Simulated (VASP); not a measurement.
# Ag5Sn2Sb3 (P1) in VASP: single point with r2SCAN

Aim: the single point of Ag5Sn2Sb3 with r2SCAN.

All numbers are computed with VASP 6.6.1; they aren't measurements. Logs are shortened: lines on timing, memory, paths and dates and some standing lists are left out, and cuts for length are marked.

## Step 1: The cell of the first run

The typed cell holds 20 atoms: a = 7.251 Å, b = 8.784 Å, c = 8.604 Å, α = 67.03°, β = 81.10°, γ = 71.12°.

## Step 2: Single point, r2SCAN

Contents of POSCAR:

```
Ag5Sn2Sb3
1.0
   -5.4602500000      4.6395210000     -1.1142270000
   -5.9050160000     -0.9618230000      6.4310340000
    1.3753510000      5.2942150000      6.6409620000
Ag Sn Sb
10 4 6
Direct
    0.9399427702      0.9927863614      0.8565265988
    0.5474510978      0.5769400017      0.9943703756
    0.2089129785      0.1097299548      0.1933430873
    0.3732695826      0.3276632889      0.3126644416
    0.0996965061      0.1605823889      0.5268848540
    0.9257452774      0.9430296214      0.4718644953
    0.6249176962      0.6405850585      0.5950118469
    0.2379738606      0.7880617205      0.7078007675
    0.8456504578      0.7156661619      0.7913618917
    0.8522332924      0.3530009701      0.8686561636
    0.7217321977      0.6635556874      0.2349782286
    0.0499005139      0.4974217322      0.5238906270
    0.6163627989      0.2720917073      0.6970132557
    0.3381886805      0.9196474274      0.9602665048
    0.6494278886      0.0458550096      0.1192166170
    0.1348107735      0.6098278533      0.0473669196
    0.7797123348      0.2700402888      0.2365936650
    0.2970371330      0.7373116203      0.4010950214
    0.5264021772      0.0116122914      0.6033193571
    0.2326940792      0.3705609922      0.8718485907
```

Contents of INCAR.step1:

```
PREC = Accurate
ENCUT = 520
ISMEAR = 0
SIGMA = 0.1
LREAL = Auto
LASPH = T
NELM = 80
NBANDS = 114
GGA = PE
ALGO = Normal
EDIFF = 1E-4
LWAVE = T
LCHARG = F
LUSENCCL = F
```

Contents of INCAR.step2:

```
PREC = Accurate
ENCUT = 520
EDIFF = 1E-6
ISMEAR = 0
SIGMA = 0.1
LREAL = Auto
LASPH = T
NELM = 80
ALGO = Normal
ISIF = 2
LWAVE = F
LCHARG = F
METAGGA = R2SCAN
LMIXTAU = T
NBANDS = 114
ISTART = 1
LUSENCCL = F
```

Contents of KPOINTS:

```
regular mesh
0
Gamma
  3 3 4
```

Potentials or basis: VASP PAW PBE potentials, release 64 (Ag, Sn_d, Sb).

Started as:

```
$ cat potpaw_PBE.64/Ag/POTCAR potpaw_PBE.64/Sn_d/POTCAR potpaw_PBE.64/Sb/POTCAR > POTCAR
$ cp INCAR.step1 INCAR
$ mpirun -np 1 vasp_std > vasp.out
$ cp INCAR.step2 INCAR
$ mpirun -np 1 vasp_std > vasp.out
```

OUTCAR:

```text
PREC = Accurate
   ENCUT = 520
   EDIFF = 1E-6
   ISMEAR = 0
   LREAL = Auto
   LASPH = T
   NELM = 80
   ISIF = 2
   METAGGA = R2SCAN
   ISTART = 1

 ion  position               nearest neighbor table
   1  0.940  0.993  0.857-   8 2.82  13 2.84   5 2.90  15 2.91  14 2.95   9 2.99  16 3.06  10 3.06
                             6 3.52
   2  0.547  0.577  0.994-  14 2.82  10 2.83   9 2.84  17 2.87  16 2.89  11 3.02   4 3.15   8 3.16
                             7 3.25
   3  0.209  0.110  0.193-  20 2.84  14 2.95  18 2.96  17 3.00   5 3.02  15 3.07   4 3.09   6 3.13
[... 4 lines left out ...]
                            13 3.56
   6  0.926  0.943  0.472-  17 2.76   9 2.80   5 2.81  18 2.84   8 2.89  19 2.90   3 3.13   1 3.52
                            15 3.55  12 3.58
   7  0.625  0.641  0.595-  18 2.82   9 2.87   8 2.88  10 2.92  12 2.99  11 3.01  13 3.02  19 3.13
                             2 3.25
   8  0.238  0.788  0.708-  18 2.79   1 2.82  16 2.84   7 2.88   6 2.89   5 2.92   9 3.03  14 3.09
                            19 3.12   2 3.16  20 3.39
   9  0.846  0.716  0.791-   6 2.80   2 2.84   7 2.87  16 2.95  19 2.95  10 2.97   1 2.99   8 3.03
                            20 3.32  12 3.42  11 3.66
  10  0.852  0.353  0.869-  20 2.82  13 2.83   2 2.83   7 2.92  17 2.96   9 2.97   1 3.06  12 3.06
                            15 3.34
  11  0.722  0.664  0.235-  15 2.99   7 3.01   2 3.02  16 3.16  18 3.16  12 3.27  17 3.34  14 3.50
                             9 3.66
  12  0.050  0.497  0.524-   5 2.85  18 2.98   7 2.99  10 3.06   4 3.09  20 3.10  11 3.27   9 3.42
                             6 3.58
  13  0.616  0.272  0.697-  10 2.83   1 2.84  19 2.98  20 2.99   7 3.02  15 3.40   5 3.56
  14  0.338  0.920  0.960-   2 2.82   1 2.95   3 2.95  19 3.07   8 3.09  16 3.29  15 3.46  11 3.50
                            18 3.50  20 3.57
  15  0.649  0.046  0.119-   1 2.91  17 2.97  11 2.99   3 3.07  10 3.34  13 3.40   4 3.45  14 3.46
                             6 3.55  20 3.67
  16  0.135  0.610  0.047-   8 2.84   2 2.89   4 2.89  20 2.90   9 2.95   1 3.06  11 3.16  14 3.29

  17  0.780  0.270  0.237-   6 2.76   4 2.84   2 2.87  10 2.96  15 2.97   3 3.00   5 3.32  11 3.34
                            19 3.71
  18  0.297  0.737  0.401-   8 2.79   7 2.82   6 2.84   3 2.96  12 2.98  11 3.16  14 3.50
  19  0.526  0.012  0.603-   6 2.90   4 2.94   9 2.95  13 2.98   5 3.01  14 3.07   8 3.12   7 3.13
                            17 3.71
  20  0.233  0.371  0.872-  10 2.82   3 2.84  16 2.90  13 2.99  12 3.10   9 3.32   8 3.39  14 3.57
                            15 3.67

  LATTYP: Found a triclinic cell.
 ALAT       =     9.6013449515
 B/A-ratio  =     1.6640375833
 C/A-ratio  =     0.7552353226
 COS(alpha) =     0.0112917454
 COS(beta)  =     0.1574432373
 COS(gamma) =     0.8912204395

  Lattice vectors:

 A1 = (   7.2803670000,   6.2560380000,   0.2099280000)
 A2 = (   8.6557180000,  11.5502530000,   6.8508900000)
 A3 = (   5.4602500000,  -4.6395210000,   1.1142270000)

Analysis of symmetry for initial positions (statically):
=====================================================================
 Subroutine PRICEL returns:
 Original cell was already a primitive cell.

 Routine SETGRP: Setting up the symmetry group for a
 triclinic supercell.

 Subroutine GETGRP returns: Found  1 space group operations
 (whereof  1 operations were pure point group operations)
 out of a pool of  2 trial point group operations.

The static configuration has the point symmetry C_1 .

Analysis of symmetry for dynamics (positions and initial velocities):
=====================================================================
 Subroutine PRICEL returns:
 Original cell was already a primitive cell.

 Routine SETGRP: Setting up the symmetry group for a
 triclinic supercell.

 Subroutine GETGRP returns: Found  1 space group operations
 (whereof  1 operations were pure point group operations)
 out of a pool of  2 trial point group operations.

The dynamic configuration has the point symmetry C_1 .

 Subroutine INISYM returns: Found  1 space group operations
 (whereof  1 operations are pure point group operations),
 and found     1 'primitive' translations

----------------------------------------------------------------------------------------

                                     Primitive cell

  volume of cell :     477.1181
[... 55 lines left out ...]

 KPOINTS: regular mesh

Automatic generation of k-mesh.
 Grid dimensions read from file:
 generate k-points for:    3    3    4

 Generating k-lattice:

  Cartesian coordinates                     Fractional coordinates (reciprocal lattice)
    -0.028249266  0.033576535 -0.020916960     0.333333333  0.000000000  0.000000000
    -0.025646928 -0.024262938  0.024654070     0.000000000  0.333333333 -0.000000000
     0.015072384  0.021847098  0.017107002     0.000000000  0.000000000  0.250000000

  Length of vectors
     0.048609916  0.043061331  0.031577238

  Shift w.r.t. Gamma in fractional coordinates (k-lattice)
     0.000000000  0.000000000  0.000000000

 Subroutine IBZKPT returns following result:
 ===========================================

 Found     19 irreducible k-points:

 Following reciprocal coordinates:
            Coordinates               Weight
  0.000000  0.000000  0.000000      1.000000
  0.333333  0.000000  0.000000      2.000000
  0.000000  0.333333  0.000000      2.000000
  0.333333  0.333333  0.000000      2.000000
 -0.333333  0.333333  0.000000      2.000000
  0.000000  0.000000  0.250000      2.000000
[... 11 lines left out ...]
  0.333333  0.333333  0.500000      2.000000
 -0.333333  0.333333  0.500000      2.000000
   k-points           NKPTS =     19   k-points in BZ     NKDIM =     19   number of bands    NBANDS=    114
   number of dos      NEDOS =    301   number of ions     NIONS =     20
   total plane-waves  NPLWV = 241920
   dimension x,y,z NGX =    54 NGY =   70 NGZ =   64
   dimension x,y,z NGXF=   108 NGYF=  140 NGZF=  128
   ions per type =              10   4   6
   NGX,Y,Z   is equivalent  to a cutoff of  12.38, 13.25, 12.37 a.u.
   NGXF,Y,Z  is equivalent  to a cutoff of  24.76, 26.50, 24.73 a.u.
 SYSTEM =  unknown system
   PREC   = accura    normal or accurate (medium, high low for compatibility)
   ISTART =      1    job   : 0-new  1-cont  2-samecut
   ICHARG =      0    charge: 1-file 2-atom 10-const
   ISPIN  =      1    spin polarized calculation?
   LNONCOLLINEAR =      F non collinear calculations
   LSORBIT =      F    spin-orbit coupling
   LASPH  =      T    aspherical Exc in radial PAW
   ENCUT  =  520.0 eV  38.22 Ry    6.18 a.u.  13.48 16.33 16.00*2*pi/ulx,y,z
   NELM   =     80;   NELMIN=  2; NELMDL=  0     # of ELM steps
   EDIFF  = 0.1E-05   stopping-criterion for ELM
   LREAL  =      T    real-space projection
   EDIFFG = 0.1E-04   stopping-criterion for IOM
   NSW    =      0    number of steps for IOM
   IBRION =     -1    ionic relax: 0-MD 1-quasi-New 2-CG
   NFREE  =      0    steps in history (QN), initial steepest desc. (CG)
   ISIF   =      2    stress and relaxation
   ISYM   =      2    0-nonsym 1-usesym 2-fastsym
   POTIM  = 0.5000    time-step for ionic-motion
   TEBEG  =    0.0;   TEEND  =   0.0 temperature during run
   PSTRESS=    0.0 pullay stress
   NELECT =     196.0000    total number of electrons
   NUPDOWN=      -1.0000    fix difference up-down
   EMIN   =  10.00;   EMAX   =-10.00  energy-range for DOS
   EFERMI =   0.00;   METHOD = LEGACY
   ISMEAR =     0;   SIGMA  =   0.10  broadening in eV -4-tet -1-fermi 0-gaus
   EFERMI_NEDOS =   21; number of points for ismear=-14 and -15
   IALGO  =     38    algorithm
   IMIX   =      4    mixing-type and parameters
     AMIX     =   0.40;   BMIX     =  1.00
     AMIX_MAG =   1.60;   BMIX_MAG =  1.00
  volume/ion in A,a.u.               =      23.86       160.99
  Fermi-wavevector in a.u.,A,eV,Ry     =   1.216984  2.299766 20.150912  1.481050
  Thomas-Fermi vector in A             =   2.352320
   LORBIT       =      0    0 simple, 1 ext, 2 COOP (PROOUT), +10 PAW based schemes
   METAGGA = R2SCAN    functional components
   LHFCALC =     F    Hartree Fock is set to
   AEXX    =    0.0000 exact exchange contribution
   IVDW    =     0    specifies the selected vdW correction
   LEPSILON=     F    determine dielectric tensor
   LRPA    =     F    only Hartree local field effects (RPA)
 non-spin polarized calculation
 Gauss-broadening in eV      SIGMA  =   0.10
  energy-cutoff  :      520.00
  volume of cell :      477.12
 maximum number of plane-waves:     12880
 NGX is ok and might be reduce to    54

 number of electron     195.9999987 magnetization

 Free energy of the ion-electron system (eV)
  ---------------------------------------------------
  ext. energy  EPLUGINS =         0.00000000
  ---------------------------------------------------
  free energy    TOTEN  =      -463.37515793 eV

  energy without entropy =     -463.34601673  energy(sigma->0) =     -463.36058733

 E-fermi :   7.4049     XC(G=0): -11.1715

 val. band max:        7.3950601143   @ k =  -0.3333   0.3333   0.2500
 cond. band min:       7.4566762469   @ k =   0.3333   0.3333   0.5000
 fundamental gap:      0.0616161327
 Fermi energy:         7.4048763980

 k-point     1 :       0.0000    0.0000    0.0000
  band No.  band energies     occupation
      1     -14.8799      2.00000
      2     -14.8710      2.00000
      3     -14.8600      2.00000
      4     -14.8439      2.00000
      5     -14.8356      2.00000
      6     -14.8220      2.00000
[... 2136 lines left out ...]
    109      10.1639      0.00000
    110      10.2720      0.00000
 [bands above 110 left out]

------------------------ aborting loop because EDIFF is reached ----------------------------------------

  FORCE on cell =-STRESS in cart. coord.  units (eV):
  Direction    XX          YY          ZZ          XY          YZ          ZX
  --------------------------------------------------------------------------------------
  -------------------------------------------------------------------------------------
  Total        1.5518133      0.0918040      1.0891384     -0.0281575      0.2397832     -0.8761139
  in kB        5.2110373      0.3082808      3.6573606     -0.0945538      0.8051993     -2.9420176
  external PRESSURE =       3.0588929 kB  Pullay stress =       0.0000000 kB

 VOLUME and BASIS-vectors are now :
 -----------------------------------------------------------------------------
  energy-cutoff  :      520.00
  volume of cell :      477.12
      direct lattice vectors                 reciprocal lattice vectors
    -5.460250000  4.639521000 -1.114227000    -0.084747797  0.100729604 -0.062750881
    -5.905016000 -0.961823000  6.431034000    -0.076940785 -0.072788814  0.073962209
     1.375351000  5.294215000  6.640962000     0.060289536  0.087388391  0.068428007

 POSITION                                       TOTAL-FORCE (eV/Angst)
 -----------------------------------------------------------------------------------
     -9.81672      7.94064     11.02549        -0.001641     -0.004305      0.105550
     -5.02845      7.24941      9.70391        -0.030233     -0.016448     -0.055747
     -1.52276      1.88732      1.75688         0.088373      0.029324      0.116155
     -3.54298      3.07195      3.76770         0.119335     -0.027076      0.019631
     -0.76796      3.09753      4.42065        -0.052769      0.003707      0.086706
     -9.97443      5.88614      8.16680         0.103011      0.065614     -0.071544
[... 12 lines left out ...]
     -2.11308      5.62519      3.49477         0.074203      0.029246     -0.031461
     -2.25964      5.33893      7.91373         0.067876      0.097129     -0.171822
 -----------------------------------------------------------------------------------
    total drift:                                0.006697      0.015333     -0.009339

  FREE ENERGIE OF THE ION-ELECTRON SYSTEM (eV)
  ---------------------------------------------------
  free  energy   TOTEN  =      -463.3751579278 eV

  energy  without entropy=     -463.3460167321  energy(sigma->0) =     -463.36058733
```

It took 7.8 min on 1 × NVIDIA H100 80GB with 1 thread of AMD EPYC 7R13 (Zen 3), shared host; peak memory 1.9 GiB.

Results:

- Free energy: -463.3752 eV
- Pressure: 0.3 GPa
- Largest force: 0.308 eV/Å
- Band gap on the k mesh: zero (bands 98 and 99 overlap by 0.14 eV)

Forces on the atoms (eV/Å):
```
Ag  -0.002 -0.004  0.106
Ag  -0.030 -0.016 -0.056
Ag   0.088  0.029  0.116
Ag   0.119 -0.027  0.020
Ag  -0.053  0.004  0.087
Ag   0.103  0.066 -0.072
Ag  -0.002  0.237  0.084
Ag  -0.119 -0.018 -0.053
Ag   0.028 -0.018 -0.066
Ag   0.048  0.166 -0.014
Sn  -0.031 -0.010 -0.024
Sn   0.104 -0.189 -0.099
Sn  -0.135  0.007  0.081
Sn   0.079 -0.047 -0.063
Sb  -0.001 -0.181 -0.154
Sb  -0.093  0.131  0.261
Sb  -0.277 -0.122  0.059
Sb   0.032 -0.133 -0.010
Sb   0.074  0.029 -0.031
Sb   0.068  0.097 -0.172
```

Levels at points of the mesh, in eV from the Fermi level:
| k point | band 95 | band 96 | band 97 | band 98 | band 99 | band 100 | band 101 | band 102 |
| --- | --- | --- | --- | --- | --- | --- | --- | --- |
| (0.00, 0.00, 0.00) | -0.76 | -0.58 | -0.30 | -0.07 | 0.10 | 0.39 | 0.60 | 0.80 |
| (0.00, 0.00, 0.50) | -0.73 | -0.70 | -0.31 | -0.19 | 0.15 | 0.58 | 0.72 | 0.89 |

Caveat: semilocal functionals underestimate gaps, and a narrow one can read as zero; the PAW data sets were made with another functional, which shifts forces and pressure a little; spin-orbit coupling is left out, which moves the levels of the heavy elements.

The gap in the log of VASP goes by the Fermi energy; the results here count the filled bands.